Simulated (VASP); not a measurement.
# BN (P6_3mc) in VASP: G0W0 quasiparticle levels with PBEsol

Aim: the G0W0 quasiparticle levels of BN with PBEsol.

Everything below comes from runs of VASP 6.6.1. Logs are shortened: lines on timing, memory, paths and dates and some standing lists are left out, and cuts for length are marked.

## Step 1: The cell of the first run

The structure is hexagonal, space group P6_3mc (No. 186). Conventional cell: a = 2.544 Å, b = 2.544 Å, c = 4.208 Å, α = 90.00°, β = 90.00°, γ = 120.00°. Within 2.1 Å of B (site symmetry 3m) lie 4 N at 1.56 to 1.58 Å. N (site symmetry 3m) has 4 B at 1.56 to 1.58 Å within 2.1 Å.

## Step 2: G0W0 quasiparticle levels, PBEsol

POSCAR

```
BN
1.0
    2.5439493142      0.0000000000      0.0000000000
   -1.2719746571      2.2031247321      0.0000000000
    0.0000000000      0.0000000000      4.2078167785
B N
2 2
Direct
    0.6666666667      0.3333333333      0.0002035741
    0.3333333333      0.6666666667      0.5002035741
    0.6666666667      0.3333333333      0.3747964259
    0.3333333333      0.6666666667      0.8747964259
```

INCAR.step1

```
SYSTEM = BN
  ALGO = Normal
  EDIFF = 1E-8
  ENCUT = 500
  GGA = PS
  ISMEAR = 0
  LASPH = .TRUE.
  LCHARG = .FALSE.
  LREAL = .FALSE.
  LWAVE = .TRUE.
  NELM = 80
  PREC = Accurate
  SIGMA = 0.01
```

INCAR.step2

```
SYSTEM = BN
  ALGO = Exact
  EDIFF = 1E-8
  ENCUT = 500
  GGA = PS
  ISMEAR = 0
  ISTART = 1
  LASPH = .TRUE.
  LCHARG = .FALSE.
  LOPTICS = .TRUE.
  LREAL = .FALSE.
  LWAVE = .TRUE.
  NBANDS = 38
  NELM = 1
  PREC = Accurate
  SIGMA = 0.01
```

INCAR.step3

```
SYSTEM = BN
  ALGO = EVGW0
  EDIFF = 1E-8
  ENCUT = 500
  ENCUTGW = 60
  GGA = PS
  ISMEAR = 0
  ISTART = 1
  LASPH = .TRUE.
  LCHARG = .FALSE.
  LREAL = .FALSE.
  LWAVE = .FALSE.
  NBANDS = 38
  NBANDSGW = 16
  NELMGW = 1
  NOMEGA = 48
  PREC = Accurate
  PRECFOCK = Fast
  SIGMA = 0.01
```

KPOINTS

```
k-points
0
G
  6 6 4
  0 0 0
```

Potentials or basis: VASP PAW PBE potentials, release 64 (B_GW, N_GW).

Started as:

```sh
cat potpaw_PBE.64/B_GW/POTCAR potpaw_PBE.64/N_GW/POTCAR > POTCAR
cp INCAR.step1 INCAR
mpirun -np 1 vasp_std > vasp.out
cp INCAR.step2 INCAR
mpirun -np 1 vasp_std > vasp.out
cp INCAR.step3 INCAR
mpirun -np 1 vasp_std > vasp.out
```

OUTCAR:

```text
SYSTEM = BN
   EDIFF = 1E-8
   ENCUT = 500
   ENCUTGW = 60
   GGA = PS
   ISMEAR = 0
   ISTART = 1
   LASPH = .TRUE.
   LREAL = .FALSE.
   NELMGW = 1
   PREC = Accurate
   PRECFOCK = Fast

 ion  position               nearest neighbor table
   1  0.667  0.333  0.000-   4 1.56   4 1.56   4 1.56   3 1.58
   2  0.333  0.667  0.500-   3 1.56   3 1.56   3 1.56   4 1.58
   3  0.667  0.333  0.375-   2 1.56   2 1.56   2 1.56   1 1.58
   4  0.333  0.667  0.875-   1 1.56   1 1.56   1 1.56   2 1.58

  LATTYP: Found a hexagonal cell.
 ALAT       =     2.5439493142
 C/A-ratio  =     1.6540489840

  Lattice vectors:

 A1 = (   2.5439493142,   0.0000000000,   0.0000000000)
 A2 = (  -1.2719746571,   2.2031247321,   0.0000000000)
 A3 = (   0.0000000000,   0.0000000000,   4.2078167785)

Analysis of symmetry for initial positions (statically):
=====================================================================
 Subroutine PRICEL returns:
 Original cell was already a primitive cell.

 Routine SETGRP: Setting up the symmetry group for a
 hexagonal supercell.

 Subroutine GETGRP returns: Found 12 space group operations
 (whereof  6 operations were pure point group operations)
 out of a pool of 24 trial point group operations.

The static configuration has the point symmetry C_3v.
 The point group associated with its full space group is C_6v.

Analysis of symmetry for dynamics (positions and initial velocities):
=====================================================================
 Subroutine PRICEL returns:
 Original cell was already a primitive cell.

 Routine SETGRP: Setting up the symmetry group for a
 hexagonal supercell.

 Subroutine GETGRP returns: Found 12 space group operations
 (whereof  6 operations were pure point group operations)
 out of a pool of 24 trial point group operations.

The dynamic configuration has the point symmetry C_3v.
 The point group associated with its full space group is C_6v.

 Subroutine INISYM returns: Found 12 space group operations
 (whereof  6 operations are pure point group operations),
 and found     1 'primitive' translations

----------------------------------------------------------------------------------------

                                     Primitive cell

  volume of cell :      23.5833

  direct lattice vectors                    reciprocal lattice vectors
     2.543949314  0.000000000  0.000000000     0.393089593  0.226950382  0.000000000
    -1.271974657  2.203124732  0.000000000     0.000000000  0.453900764  0.000000000
     0.000000000  0.000000000  4.207816778     0.000000000  0.000000000  0.237652933

  length of vectors
     2.543949314  2.543949314  4.207816778     0.453900764  0.453900764  0.237652933

  position of ions in fractional coordinates (direct lattice)
     0.666666667  0.333333333  0.000203574
     0.333333333  0.666666667  0.500203574
     0.666666667  0.333333333  0.374796426
     0.333333333  0.666666667  0.874796426

  ion indices of the primitive-cell ions
   primitive index   ion index
                 1           1
                 2           2
                 3           3
                 4           4

----------------------------------------------------------------------------------------

 KPOINTS: k-points

Automatic generation of k-mesh.
 Grid dimensions read from file:
 generate k-points for:    6    6    4

 Generating k-lattice:

  Cartesian coordinates                     Fractional coordinates (reciprocal lattice)
     0.065514932  0.037825064  0.000000000     0.166666667  0.000000000  0.000000000
     0.000000000  0.075650127  0.000000000     0.000000000  0.166666667  0.000000000
     0.000000000  0.000000000  0.059413233     0.000000000  0.000000000  0.250000000

  Length of vectors
     0.075650127  0.075650127  0.059413233

  Shift w.r.t. Gamma in fractional coordinates (k-lattice)
     0.000000000  0.000000000  0.000000000

 Subroutine IBZKPT returns following result:
 ===========================================

 Found     21 irreducible k-points:

 Following reciprocal coordinates:
            Coordinates               Weight
  0.000000  0.000000  0.000000      1.000000
  0.166667 -0.000000  0.000000      6.000000
  0.333333 -0.000000  0.000000      6.000000
  0.500000 -0.000000  0.000000      3.000000
  0.166667  0.166667  0.000000      6.000000
  0.333333  0.166667  0.000000     12.000000
[... 13 lines left out ...]
  0.333333  0.166667  0.500000     12.000000
  0.333333  0.333333  0.500000      2.000000
   k-points           NKPTS =     21   k-points in BZ     NKDIM =    144   number of bands    NBANDS=     38
   number of dos      NEDOS =    301   number of ions     NIONS =      4
   total plane-waves  NPLWV =  12800
   dimension x,y,z NGX =    20 NGY =   20 NGZ =   32
   dimension x,y,z NGXF=    40 NGYF=   40 NGZF=   64
   ions per type =               2   2
   NGX,Y,Z   is equivalent  to a cutoff of  13.07, 13.07, 12.64 a.u.
   NGXF,Y,Z  is equivalent  to a cutoff of  26.14, 26.14, 25.29 a.u.
 SYSTEM =  BN
   PREC   = accura    normal or accurate (medium, high low for compatibility)
   ISTART =      1    job   : 0-new  1-cont  2-samecut
   ICHARG =      0    charge: 1-file 2-atom 10-const
   ISPIN  =      1    spin polarized calculation?
   LNONCOLLINEAR =      F non collinear calculations
   LSORBIT =      F    spin-orbit coupling
   LASPH  =      T    aspherical Exc in radial PAW
   ENCUT  =  500.0 eV  36.75 Ry    6.06 a.u.   4.64  4.64  7.67*2*pi/ulx,y,z
   NELM   =     60;   NELMIN=  2; NELMDL=  0     # of ELM steps
   EDIFF  = 0.1E-07   stopping-criterion for ELM
   LREAL  =      F    real-space projection
   EDIFFG = 0.1E-06   stopping-criterion for IOM
   NSW    =      0    number of steps for IOM
   IBRION =     -1    ionic relax: 0-MD 1-quasi-New 2-CG
   NFREE  =      0    steps in history (QN), initial steepest desc. (CG)
   ISIF   =      0    stress and relaxation
   ISYM   =      3    0-nonsym 1-usesym 2-fastsym
   POTIM  = 0.5000    time-step for ionic-motion
   TEBEG  =    0.0;   TEEND  =   0.0 temperature during run
   PSTRESS=    0.0 pullay stress
   NELECT =      16.0000    total number of electrons
   NUPDOWN=      -1.0000    fix difference up-down
   EMIN   =  10.00;   EMAX   =-10.00  energy-range for DOS
   EFERMI =   0.00;   METHOD = LEGACY
   ISMEAR =     0;   SIGMA  =   0.01  broadening in eV -4-tet -1-fermi 0-gaus
   EFERMI_NEDOS =   21; number of points for ismear=-14 and -15
   IALGO  =     38    algorithm
   IMIX   =      4    mixing-type and parameters
     AMIX     =   0.40;   BMIX     =  1.00
     AMIX_MAG =   1.60;   BMIX_MAG =  1.00
  volume/ion in A,a.u.               =       5.90        39.79
  Fermi-wavevector in a.u.,A,eV,Ry     =   1.438512  2.718393 28.154749  2.069316
  Thomas-Fermi vector in A             =   2.557470
   LORBIT       =      0    0 simple, 1 ext, 2 COOP (PROOUT), +10 PAW based schemes
   GGA     = PS    functional components
   LHFCALC =     T    Hartree Fock is set to
   PRECFOCK=fast      Normal, Fast or Accurate (Low or Medium for compatibility)
   ENCUT4O =  -1.0   cutoff for four orbital integrals eV
   NKREDX  =     1    reduce k-point grid by
   NKREDY  =     1    reduce k-point grid by
   NKREDZ  =     1    reduce k-point grid by
   AEXX    =    1.0000 exact exchange contribution
   HFSCREEN=    0.0000 screening length (either q_TF or 0.3 A-1)
   HFSCREENC=   0.0000 screening length for correlation (either q_TF or 0.3 A-1)
   ENCUTFOCK=  -1.0 apply spherical cutoff to Coloumb kernel
   IVDW    =     0    specifies the selected vdW correction
   LEPSILON=     F    determine dielectric tensor
   LRPA    =     F    only Hartree local field effects (RPA)
   LRPAFORCE           =     F    calculate RPA forces
   ENCUTGW             =  60.0    cutoff for response function in eV
   ENCUTGWSOFT         =  48.0    soft cutoff for Coulomb kernel in GW response function in eV
   ENCUTLF             =  -1.0    cutoff for local field effects
   NELMGW              =     1    number of iterations in solving QP/BSE equation
   NELMHF              =     1    number of iterations in the inner HF iteration
   NKREDLFX            =     1    NKREDLFY  =   1   NKREDLFZ  =   1
 non-spin polarized calculation
 Gauss-broadening in eV      SIGMA  =   0.01
  energy-cutoff  :      500.00
  volume of cell :       23.58
 maximum number of plane-waves:       609
 NGX is ok and might be reduce to    20
  NGX = 12; NGY = 12; NGZ = 20
   NGX =  9   NGY =  9   NGZ = 15
 maximum number of plane-waves:        30
 NGX is ok and might be reduce to    10

 QP shifts <psi_nk| G(iteration)W_0 |psi_nk>: iteration 1
 for sc-GW calculations column KS-energies equals QP-energies in previous step
 and V_xc(KS)=  KS-energies - (<T + V_ion + V_H > + <T+V_H+V_ion>^1  + <V_x>^1)

 k-point   1 :       0.0000    0.0000    0.0000
  band No.  KS-energies  QP-energies   sigma(KS)   V_xc(KS)     V^pw_x(r,r')   Z            occupation Imag(sigma)

      1     -12.8534     -14.4141     -17.4695     -15.4520     -26.4490       0.7736       2.0000       1.4887
      2      -8.6404      -9.9851     -18.5019     -16.7276     -26.6843       0.7579       2.0000       0.8616
      3      -3.4332      -4.4809     -15.8885     -14.5226     -21.6592       0.7670       2.0000       0.3163
      4       5.4596       5.1351     -17.7276     -17.3337     -21.5853       0.8238       2.0000       0.1061
      5       5.4596       5.1351     -17.7276     -17.3337     -21.5853       0.8238       2.0000       0.1061
      6       7.3298       7.2397     -18.2142     -18.1060     -21.6728       0.8329       2.0000       0.0908
[... 8 lines left out ...]
     15      19.4768      21.7553     -11.9545     -14.7132      -6.9918       0.8259       0.0000      -0.1336
     16      23.7132      26.2023     -13.3655     -16.5139      -7.3812       0.7906       0.0000      -0.2459

 k-point   2 :       0.1667   -0.0000    0.0000
  band No.  KS-energies  QP-energies   sigma(KS)   V_xc(KS)     V^pw_x(r,r')   Z            occupation Imag(sigma)

      1     -12.2495     -13.7581     -17.5043     -15.5490     -26.3707       0.7715       2.0000       1.3970
      2      -8.1875      -9.5227     -18.6223     -16.8571     -26.6875       0.7564       2.0000       0.7920
      3      -2.8356      -3.8572     -15.9528     -14.6257     -21.5398       0.7698       2.0000       0.2842
      4       3.0803       2.4521     -17.2043     -16.4310     -21.4521       0.8124       2.0000       0.1319
      5       4.4997       4.0679     -17.4314     -16.9053     -21.4186       0.8208       2.0000       0.1145
      6       5.6026       5.2268     -18.0259     -17.5701     -21.8788       0.8246       2.0000       0.1068
[... 8 lines left out ...]
     15      21.0774      23.5057     -12.2707     -15.2484      -6.9883       0.8155       0.0000      -0.1602
     16      22.7912      24.9364     -12.3202     -14.9734      -6.8223       0.8085       0.0000      -0.1975
[... 348 lines left out ...]
      5       1.9717       1.2688     -16.7646     -15.8937     -21.1427       0.8072       2.0000       0.1460
      6       1.9717       1.2688     -16.7646     -15.8937     -21.1427       0.8072       2.0000       0.1460
[... 8 lines left out ...]
     15      23.8170      26.3513     -13.1145     -16.3104      -7.1703       0.7930       0.0000      -0.2349
     16      23.8170      26.3513     -13.1145     -16.3104      -7.1703       0.7930       0.0000      -0.2349

 k-point  21 :       0.3333    0.3333    0.5000
  band No.  KS-energies  QP-energies   sigma(KS)   V_xc(KS)     V^pw_x(r,r')   Z            occupation Imag(sigma)

      1      -7.3225      -8.6341     -18.9338     -17.1953     -26.7858       0.7545       2.0000       0.6780
      2      -7.3225      -8.6341     -18.9338     -17.1953     -26.7858       0.7545       2.0000       0.6780
      3      -1.2937      -2.3076     -16.6451     -15.3450     -22.0944       0.7798       2.0000       0.2311
      4      -1.2937      -2.3076     -16.6451     -15.3450     -22.0944       0.7798       2.0000       0.2311
      5      -0.2505      -1.1054     -16.0295     -14.9532     -20.7375       0.7943       2.0000       0.1883
      6      -0.2505      -1.1054     -16.0295     -14.9532     -20.7375       0.7943       2.0000       0.1883
[... 8 lines left out ...]
     15      24.2946      26.8746     -13.1776     -16.4563      -7.0266       0.7869       0.0000      -0.2565
     16      24.2946      26.8746     -13.1776     -16.4563      -7.0266       0.7869       0.0000      -0.2565
```

It took 65 s on 1 thread of Intel Xeon 6975P-C (Granite Rapids), shared host; peak memory 0.33 GiB.

Results:

- Quasiparticle gap: 6.32 eV
- Least direct quasiparticle gap: 10.04 eV
- Band gap of the starting levels on the mesh: 4.97 eV
- Least direct gap of the starting levels on the mesh: 8.22 eV

Caveat: the k points lie up to 0.48 Å⁻¹ apart; bands, screening cutoff and mesh are small and nothing is extrapolated, so the quasiparticle values aren't converged.
